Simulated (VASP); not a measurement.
# Ca (Im-3m) in VASP: notebook, part 2 of 2

VASP 6.6.1. The steps go on from the part before.

## Step 4: Electric field gradients, PBE (44.56 Å³/atom)

This run uses another cell than the first one, of 44.56 Å³/atom.

INCAR

```
PREC = Accurate ; ENCUT = 520
EDIFF = 1E-8 ; ISMEAR = -1
SIGMA = 0.08 ; LREAL = False
LASPH = True ; NELM = 100
ALGO = Normal ; ISIF = 2
LWAVE = False ; LCHARG = False
GGA = PE ; LEFG = True
NBANDS = 11
```

KPOINTS

```
regular mesh
0
Gamma
  13 13 13
```

POSCAR

```
Ca
1.0
   -2.2333680534      2.2333680534      2.2333680534
    2.2333680534     -2.2333680534      2.2333680534
    2.2333680534      2.2333680534     -2.2333680534
Ca
1
Direct
    0.0000000000      0.0000000000      0.0000000000
```

Potentials or basis: VASP PAW PBE potentials, release 64 (Ca_sv).

Started as:

```
$ cat potpaw_PBE.64/Ca_sv/POTCAR > POTCAR
$ mpirun -np 1 vasp_std > vasp.out
```

OUTCAR:

```text
PREC = Accurate
   ENCUT = 520
   EDIFF = 1E-8
   ISMEAR = -1
   LREAL = False
   LASPH = True
   NELM = 100
   ISIF = 2
   GGA = PE

 ion  position               nearest neighbor table
   1  0.000  0.000  0.000-

  LATTYP: Found a body centered cubic cell.
 ALAT       =     4.4667361068

  Lattice vectors:

 A1 = (  -2.2333680534,   2.2333680534,   2.2333680534)
 A2 = (   2.2333680534,  -2.2333680534,   2.2333680534)
 A3 = (   2.2333680534,   2.2333680534,  -2.2333680534)

Analysis of symmetry for initial positions (statically):
=====================================================================
 Subroutine PRICEL returns:
 Original cell was already a primitive cell.

 Routine SETGRP: Setting up the symmetry group for a
 body centered cubic supercell.

 Subroutine GETGRP returns: Found 48 space group operations
 (whereof 48 operations were pure point group operations)
 out of a pool of 48 trial point group operations.

The static configuration has the point symmetry O_h .

Analysis of symmetry for dynamics (positions and initial velocities):
=====================================================================
 Subroutine PRICEL returns:
 Original cell was already a primitive cell.

 Routine SETGRP: Setting up the symmetry group for a
 body centered cubic supercell.

 Subroutine GETGRP returns: Found 48 space group operations
 (whereof 48 operations were pure point group operations)
 out of a pool of 48 trial point group operations.

The dynamic configuration has the point symmetry O_h .

[... 159 lines left out ...]
      7       4.0134      0.00000
      8       4.0134      0.00000
      9       5.0102      0.00000
     10       5.0102      0.00000
     11      11.7265      0.00000
[... 309 lines left out ...]
 k-point    24 :       0.2308    0.0769    0.0769
  band No.  band energies     occupation
      1     -40.3842      2.00000
      2     -21.3950      2.00000
      3     -21.3392      2.00000
      4     -21.3194      2.00000
      5      -0.4709      2.00000
      6       2.8914      0.00000
      7       3.1909      0.00000
      8       4.9543      0.00000
      9       5.1382      0.00000
     10       5.3049      0.00000
     11       8.2415      0.00000

 [... further k-points ...]

------------------------ aborting loop because EDIFF is reached ----------------------------------------

  FORCE on cell =-STRESS in cart. coord.  units (eV):
  Direction    XX          YY          ZZ          XY          YZ          ZX
  --------------------------------------------------------------------------------------
  -------------------------------------------------------------------------------------
  Total       -0.2367286     -0.2367286     -0.2367286      0.0000000      0.0000000     -0.0000000
  in kB       -8.5117790     -8.5117790     -8.5117790      0.0000000      0.0000000     -0.0000000
  external PRESSURE =      -8.5117790 kB  Pullay stress =       0.0000000 kB

 VOLUME and BASIS-vectors are now :
 -----------------------------------------------------------------------------
  energy-cutoff  :      520.00
  volume of cell :       44.56
      direct lattice vectors                 reciprocal lattice vectors
    -2.233368053  2.233368053  2.233368053     0.000000000  0.223877117  0.223877117
     2.233368053 -2.233368053  2.233368053     0.223877117  0.000000000  0.223877117
     2.233368053  2.233368053 -2.233368053     0.223877117  0.223877117  0.000000000

 POSITION                                       TOTAL-FORCE (eV/Angst)
 -----------------------------------------------------------------------------------
      0.00000      0.00000      0.00000        -0.000000      0.000000     -0.000000
 -----------------------------------------------------------------------------------
    total drift:                               -0.000000     -0.000000      0.000000

  FREE ENERGIE OF THE ION-ELECTRON SYSTEM (eV)
  ---------------------------------------------------
  free  energy   TOTEN  =        -1.9238906349 eV

  energy  without entropy=       -1.8922182028  energy(sigma->0) =       -1.90805442

 Electric field gradients (V/A^2)
---------------------------------------------------------------------
 ion       V_xx      V_yy      V_zz      V_xy      V_xz      V_yz
---------------------------------------------------------------------
   1      -0.000    -0.000    -0.000     0.001     0.001     0.001
---------------------------------------------------------------------

 Electric field gradients after diagonalization (V/A^2)
 (convention: |V_zz| > |V_xx| > |V_yy|)
----------------------------------------------------------------------
 ion       V_xx      V_yy      V_zz     asymmetry (V_yy - V_xx)/ V_zz
----------------------------------------------------------------------
   1      -0.001    -0.001     0.001       0.000
----------------------------------------------------------------------

           NMR quadrupolar parameters

 Cq : quadrupolar parameter    Cq=e*Q*V_zz/h
 eta: asymmetry parameters     (V_yy - V_xx)/ V_zz
 Q  : nuclear electric quadrupole moment in mb (millibarn)
----------------------------------------------------------------------
 ion       Cq(MHz)       eta       Q (mb)
----------------------------------------------------------------------
   1       0.000       0.000       1.000
----------------------------------------------------------------------
```

stdout:

```text
POSCAR found type information on POSCAR Ca
 POSCAR found :  1 types and       1 ions
 scaLAPACK will be used
 LDA part: xc-table for (Slater+PW92), standard interpolation
 POSCAR, INCAR and KPOINTS ok, starting setup
 FFT: planning ... GRIDC
 FFT: planning ... GRID_SOFT
 FFT: planning ... GRID
 WAVECAR not read
 entering main loop
ion   1
```

Run time: 67 s. Hardware: 1 thread of Intel Xeon 8259CL, shared host; peak memory 0.19 GiB.

What came out:

```yaml
Free_energy: -1.9239 eV
Pressure: -0.9 GPa
Band_gap_on_the_k_mesh: zero (bands 5 and 6 overlap by 0.25 eV)
Largest_electric_field_gradient_by_atom: under 0.05 V/Å² on every atom
```

Levels at points of the mesh, in eV from the Fermi level:
| k point | band 2 | band 3 | band 4 | band 5 | band 6 | band 7 | band 8 | band 9 |
| --- | --- | --- | --- | --- | --- | --- | --- | --- |
| (0.00, 0.00, 0.00) | -23.11 | -23.11 | -23.11 | -3.97 | 2.22 | 2.22 | 2.22 | 3.22 |

## Step 5: The runs side by side

```tsv
cell	gap on the mesh (eV)	pressure (GPa)
a = 3.794 Å, angles 109.5°, 1 atom	none	0.1
a = 3.831 Å, angles 109.5°, 1 atom	none	-0.4
a = 3.868 Å, angles 109.5°, 1 atom	none	-0.9
```

Alike in all rows: task electric field gradients; level PBE; potentials or basis VASP PAW PBE potentials, release 64 (Ca_sv); no spin polarisation; k mesh 13 × 13 × 13; cutoff (eV) 520; smearing fermi-dirac 0.08 eV.

Absolute energies hang on the potentials; compare differences alone.
